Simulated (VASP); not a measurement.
# TiH2 in VASP: notebook

The runs below take TiH2 through single point, with LDA, r2SCAN.

Everything below comes from runs of VASP 6.6.1. Logs are shortened: lines on timing, memory, paths and dates and some standing lists are left out, and cuts for length are marked.

## Step 1: The cell of the first run

The typed cell holds 3 atoms: a = 3.106 Å, b = 3.106 Å, c = 3.106 Å, α = 118.15°, β = 118.15°, γ = 93.24°.

## Step 2: Single point, LDA (atoms moved at random)

File INCAR:

```
PREC = Accurate
ENCUT = 520
EDIFF = 1E-6
ISMEAR = 0
SIGMA = 0.1
LREAL = F
LASPH = T
NELM = 80
ALGO = Normal
ISIF = 2
LWAVE = F
LCHARG = T
LELF = T
LVHAR = T
NBANDS = 14
```

File KPOINTS:

```
regular mesh
0
Gamma
  8 8 9
```

File POSCAR:

```
TiH2
1.0
   -1.5965000000      1.5965000000      2.1335000000
    1.5965000000     -1.5965000000      2.1335000000
    1.5965000000      1.5965000000     -2.1335000000
Ti H
1 2
Direct
    0.0180477436     -0.0016870253     -0.0179558419
    0.2678486028      0.7483053983      0.4818493409
    0.7681316536      0.2483496270      0.4821145010
```

Potentials or basis: VASP PAW LDA potentials, release 64 (Ti_sv, H).

On the command line:

```console
$ cat potpaw_LDA.64/Ti_sv/POTCAR potpaw_LDA.64/H/POTCAR > POTCAR
$ mpirun -np 1 vasp_std > vasp.out
```

OUTCAR:

```text
PREC = Accurate
   ENCUT = 520
   EDIFF = 1E-6
   ISMEAR = 0
   LREAL = F
   LASPH = T
   NELM = 80
   ISIF = 2

 ion  position               nearest neighbor table
   1  0.018  0.998  0.982-
   2  0.268  0.748  0.482-
   3  0.768  0.248  0.482-

  LATTYP: Found a body centered tetragonal cell.
 ALAT       =     3.1930000000
 C/A-ratio  =     1.3363607892

  Lattice vectors:

 A1 = (  -1.5965000000,   1.5965000000,   2.1335000000)
 A2 = (   1.5965000000,  -1.5965000000,   2.1335000000)
 A3 = (   1.5965000000,   1.5965000000,  -2.1335000000)

Analysis of symmetry for initial positions (statically):
=====================================================================
 Subroutine PRICEL returns:
 Original cell was already a primitive cell.

 Routine SETGRP: Setting up the symmetry group for a
 body centered tetragonal supercell.

 Subroutine GETGRP returns: Found  1 space group operations
 (whereof  1 operations were pure point group operations)
 out of a pool of 16 trial point group operations.

The static configuration has the point symmetry C_1 .

Analysis of symmetry for dynamics (positions and initial velocities):
=====================================================================
 Subroutine PRICEL returns:
 Original cell was already a primitive cell.

 Routine SETGRP: Setting up the symmetry group for a
 body centered tetragonal supercell.

 Subroutine GETGRP returns: Found  1 space group operations
 (whereof  1 operations were pure point group operations)
 out of a pool of 16 trial point group operations.

The dynamic configuration has the point symmetry C_1 .

 Subroutine INISYM returns: Found  1 space group operations
 (whereof  1 operations are pure point group operations),
 and found     1 'primitive' translations

----------------------------------------------------------------------------------------

                                     Primitive cell

  volume of cell :      21.7516

  direct lattice vectors                    reciprocal lattice vectors
    -1.596500000  1.596500000  2.133500000     0.000000000  0.313185092  0.234356691
     1.596500000 -1.596500000  2.133500000     0.313185092  0.000000000  0.234356691
     1.596500000  1.596500000 -2.133500000     0.313185092  0.313185092  0.000000000

  length of vectors
     3.106355863  3.106355863  3.106355863     0.391162320  0.391162320  0.442910605

  position of ions in fractional coordinates (direct lattice)
     0.018047744  0.998312975  0.982044158
[... 107 lines left out ...]
   NFREE  =      0    steps in history (QN), initial steepest desc. (CG)
   ISIF   =      2    stress and relaxation
   ISYM   =      2    0-nonsym 1-usesym 2-fastsym
   POTIM  = 0.5000    time-step for ionic-motion
   TEBEG  =    0.0;   TEEND  =   0.0 temperature during run
   PSTRESS=    0.0 pullay stress
   NELECT =      14.0000    total number of electrons
   NUPDOWN=      -1.0000    fix difference up-down
   EMIN   =  10.00;   EMAX   =-10.00  energy-range for DOS
   EFERMI =   0.00;   METHOD = LEGACY
   ISMEAR =     0;   SIGMA  =   0.10  broadening in eV -4-tet -1-fermi 0-gaus
   EFERMI_NEDOS =   21; number of points for ismear=-14 and -15
   IALGO  =     38    algorithm
   IMIX   =      4    mixing-type and parameters
     AMIX     =   0.40;   BMIX     =  1.00
     AMIX_MAG =   1.60;   BMIX_MAG =  1.00
  volume/ion in A,a.u.               =       7.25        48.93
  Fermi-wavevector in a.u.,A,eV,Ry     =   1.413472  2.671076 27.183139  1.997904
  Thomas-Fermi vector in A             =   2.535114
   LORBIT       =      0    0 simple, 1 ext, 2 COOP (PROOUT), +10 PAW based schemes
   GGA     = CA    functional components
   LHFCALC =     F    Hartree Fock is set to
   AEXX    =    0.0000 exact exchange contribution
   IVDW    =     0    specifies the selected vdW correction
   LEPSILON=     F    determine dielectric tensor
   LRPA    =     F    only Hartree local field effects (RPA)
 non-spin polarized calculation
 Gauss-broadening in eV      SIGMA  =   0.10
  energy-cutoff  :      520.00
  volume of cell :       21.75
 maximum number of plane-waves:       600
   NGX = 11   NGY = 11   NGZ = 11

 number of electron      14.0000000 magnetization

 Free energy of the ion-electron system (eV)
  ---------------------------------------------------
  ext. energy  EPLUGINS =         0.00000000
  ---------------------------------------------------
  free energy    TOTEN  =       -17.32751200 eV

  energy without entropy =      -17.32004410  energy(sigma->0) =      -17.32377805

 E-fermi :   7.4610     XC(G=0): -11.8230

 val. band max:        7.4542376494   @ k =  -0.1250  -0.0000   0.2222
 cond. band min:       7.4626680934   @ k =  -0.2500   0.1250   0.0000
 fundamental gap:      0.0084304440
 Fermi energy:         7.4609755798

 k-point     1 :       0.0000    0.0000    0.0000
  band No.  band energies     occupation
      1     -49.0429      2.00000
      2     -25.5084      2.00000
      3     -25.5072      2.00000
      4     -25.4871      2.00000
      5      -2.8942      2.00000
      6       7.1078      2.00000
      7       7.1086      2.00000
      8       7.3673      1.81468
      9       8.3063      0.00000
     10       8.7530      0.00000
     11       9.1432      0.00000
     12      21.9396      0.00000
     13      23.0598      0.00000
     14      23.0603      0.00000
[... 377 lines left out ...]
      1     -48.9724      2.00000
      2     -25.8261      2.00000
      3     -25.7076      2.00000
      4     -25.5647      2.00000
      5       1.2272      2.00000
      6       2.1632      2.00000
      7       6.0528      2.00000
      8       8.2906      0.00000
      9       9.2915      0.00000
     10      10.7326      0.00000
     11      11.9227      0.00000
     12      14.6907      0.00000
     13      16.9819      0.00000
     14      19.4146      0.00000

 [... further k-points ...]
[... 5 lines left out ...]
  --------------------------------------------------------------------------------------
  -------------------------------------------------------------------------------------
  Total       -1.1778420     -1.1788601     -1.1786100      0.0005244     -0.0039027     -0.0009440
  in kB      -86.7575198    -86.8325134    -86.8140908      0.0386264     -0.2874643     -0.0695296
  external PRESSURE =     -86.8013747 kB  Pullay stress =       0.0000000 kB

 VOLUME and BASIS-vectors are now :
 -----------------------------------------------------------------------------
  energy-cutoff  :      520.00
  volume of cell :       21.75
      direct lattice vectors                 reciprocal lattice vectors
    -1.596500000  1.596500000  2.133500000     0.000000000  0.313185092  0.234356691
     1.596500000 -1.596500000  2.133500000     0.313185092  0.000000000  0.234356691
     1.596500000  1.596500000 -2.133500000     0.313185092  0.313185092  0.000000000

 POSITION                                       TOTAL-FORCE (eV/Angst)
 -----------------------------------------------------------------------------------
      3.13283      0.00284      0.07321         0.000112     -0.001763      0.000422
      1.53632      0.00222      1.13994         0.000682      0.002530      0.000203
     -0.06014      1.59953      1.14007        -0.000794     -0.000766     -0.000625
 -----------------------------------------------------------------------------------
    total drift:                               -0.000001     -0.000003     -0.000044

  FREE ENERGIE OF THE ION-ELECTRON SYSTEM (eV)
  ---------------------------------------------------
  free  energy   TOTEN  =       -17.3275120025 eV

  energy  without entropy=      -17.3200440996  energy(sigma->0) =      -17.32377805
```

stdout:

```text
POSCAR found type information on POSCAR TiH
 POSCAR found :  2 types and       3 ions
 scaLAPACK will be used
 LDA part: xc-table for (Slater(with rela. corr.)+CA(PZ))
 , standard interpolation
 -----------------------------------------------------------------------------
|                                                                             |
|           W    W    AA    RRRRR   N    N  II  N    N   GGGG   !!!           |
|           W    W   A  A   R    R  NN   N  II  NN   N  G    G  !!!           |
|           W    W  A    A  R    R  N N  N  II  N N  N  G       !!!           |
|           W WW W  AAAAAA  RRRRR   N  N N  II  N  N N  G  GGG   !            |
|           WW  WW  A    A  R   R   N   NN  II  N   NN  G    G                |
|           W    W  A    A  R    R  N    N  II  N    N   GGGG   !!!           |
|                                                                             |
|     Your reciprocal lattice and k-lattice belong to different lattice       |
|     classes:                                                                |
|                                                                             |
|        The reciprocal lattice is body-centered tetragonal,                  |
|        whereas your k-lattice is base-centered monoclinic.                  |
|                                                                             |
|     Results are often still useful ...                                      |
|                                                                             |
 -----------------------------------------------------------------------------

 POSCAR, INCAR and KPOINTS ok, starting setup
 FFT: planning ... GRIDC
 FFT: planning ... GRID_SOFT
 FFT: planning ... GRID
 WAVECAR not read
 entering main loop
```

Wall time 42 s (1 thread of Intel Xeon 6975P-C, shared host); peak memory 0.2 GiB.

What came out:

```
Free energy            : -17.3275 eV
Pressure               : -8.7 GPa
Band gap on the k mesh : zero (band 7 reaches 7.59 eV, above the bottom of band 8 at 7.34 eV)
```

Forces on the atoms (eV/Å):
```
Ti   0.000 -0.002  0.000
H    0.001  0.003  0.000
H   -0.001 -0.001 -0.001
```

Levels at points of the mesh, in eV from the Fermi level:
| k point | band 4 | band 5 | band 6 | band 7 | band 8 | band 9 | band 10 | band 11 |
| --- | --- | --- | --- | --- | --- | --- | --- | --- |
| (0.00, 0.00, 0.00) | -32.95 | -10.36 | -0.35 | -0.35 | -0.09 | 0.85 | 1.29 | 1.68 |
| (0.50, 0.00, 0.00) | -32.99 | -7.14 | -4.96 | -0.36 | 0.06 | 2.18 | 2.39 | 4.79 |
| (0.00, 0.50, 0.00) | -32.99 | -7.14 | -4.96 | -0.36 | 0.06 | 2.18 | 2.39 | 4.79 |
| (0.50, 0.50, 0.00) | -33.07 | -5.62 | -5.26 | -2.98 | 2.22 | 2.38 | 2.55 | 6.84 |

Caveat: the cell differs from its parent crystal (atoms moved at random).

## Step 3: Single point, r2SCAN

File POSCAR:

```
TiH2
1.0
   -1.5965000000      1.5965000000      2.1335000000
    1.5965000000     -1.5965000000      2.1335000000
    1.5965000000      1.5965000000     -2.1335000000
Ti H
1 2
Direct
    0.0065621227     -0.0146767888      0.0243193725
    0.2562908747      0.7353391513      0.5244743533
    0.7562150026      0.2353016375      0.5243022743
```

File INCAR.step1:

```
PREC     = Accurate       # precision mode
ENCUT    = 520            # plane-wave cutoff, eV
ISMEAR   = 1              # smearing method
SIGMA    = 0.1            # smearing width, eV
LREAL    = False          # projectors in reciprocal space
LASPH    = True           # aspherical terms in the spheres
NELM     = 60             # most SCF steps
NBANDS   = 14             # bands
GGA      = PE             # functional
ALGO     = Normal         # electronic algorithm
EDIFF    = 1E-4           # SCF threshold, eV
LWAVE    = True           # write WAVECAR
LCHARG   = False          # write CHGCAR
```

File INCAR.step2:

```
PREC     = Accurate       # precision mode
ENCUT    = 520            # plane-wave cutoff, eV
EDIFF    = 1E-7           # SCF threshold, eV
ISMEAR   = 1              # smearing method
SIGMA    = 0.1            # smearing width, eV
LREAL    = False          # projectors in reciprocal space
LASPH    = True           # aspherical terms in the spheres
NELM     = 60             # most SCF steps
ALGO     = Normal         # electronic algorithm
ISIF     = 2              # what is computed and relaxed
LWAVE    = False          # write WAVECAR
LCHARG   = False          # write CHGCAR
METAGGA  = R2SCAN         # meta-GGA
LMIXTAU  = True         
NBANDS   = 14             # bands
ISTART   = 1
```

File KPOINTS:

```
Automatic mesh
0
Gamma
  12 12 12
```

Potentials or basis: VASP PAW PBE potentials, release 64 (Ti_sv, H).

On the command line:

```console
$ cat potpaw_PBE.64/Ti_sv/POTCAR potpaw_PBE.64/H/POTCAR > POTCAR
$ cp INCAR.step1 INCAR
$ mpirun -np 1 vasp_std > vasp.out
$ cp INCAR.step2 INCAR
$ mpirun -np 1 vasp_std > vasp.out
```

Run time: 24 min. Hardware: 1 thread of AMD EPYC 7R43 (Zen 3), shared host; peak memory 0.32 GiB.

It converged, with:

| Property | Result |
| --- | --- |
| Free energy | -21.4887 eV |
| Pressure | -2.4 GPa |
| Largest force | 0.010 eV/Å |
| Band gap on the k mesh | zero (band 7 reaches 8.10 eV, above the bottom of band 8 at 7.61 eV) |

Forces on the atoms (eV/Å):
```
Ti   0.005 -0.003 -0.008
H   -0.003  0.000  0.004
H   -0.002  0.003  0.004
```

Stress tensor (GPa, compression positive):
```
-1.99  0.00 -0.01
 0.00 -2.00  0.01
-0.01  0.01 -3.19
```

Levels at points of the mesh, in eV from the Fermi level:
```
           k point  band 4  band 5  band 6  band 7  band 8  band 9  band 10  band 11
(0.00, 0.00, 0.00)  -34.74  -11.20   -0.37   -0.37    0.02    0.20     1.29     1.78
(0.50, 0.00, 0.00)  -34.79   -7.79   -5.71   -0.40    0.13    2.30     2.43     4.95
(0.00, 0.50, 0.00)  -34.79   -7.79   -5.71   -0.40    0.13    2.30     2.43     4.95
(0.00, 0.50, 0.50)  -34.79   -7.79   -5.71   -0.40    0.13    2.30     2.43     4.95
(0.50, 0.00, 0.50)  -34.79   -7.79   -5.71   -0.40    0.13    2.30     2.43     4.95
(0.50, 0.50, 0.00)  -34.86   -6.21   -6.03   -3.20    2.38    2.45     2.62     7.03
(0.00, 0.00, 0.50)  -34.86   -6.21   -6.03   -3.20    2.38    2.45     2.62     7.03
(0.50, 0.50, 0.50)  -34.92   -6.69   -5.24   -3.07    2.39    2.49     2.49     7.35
```

Caveat: the PAW data sets were made with another functional, which shifts forces and pressure a little.
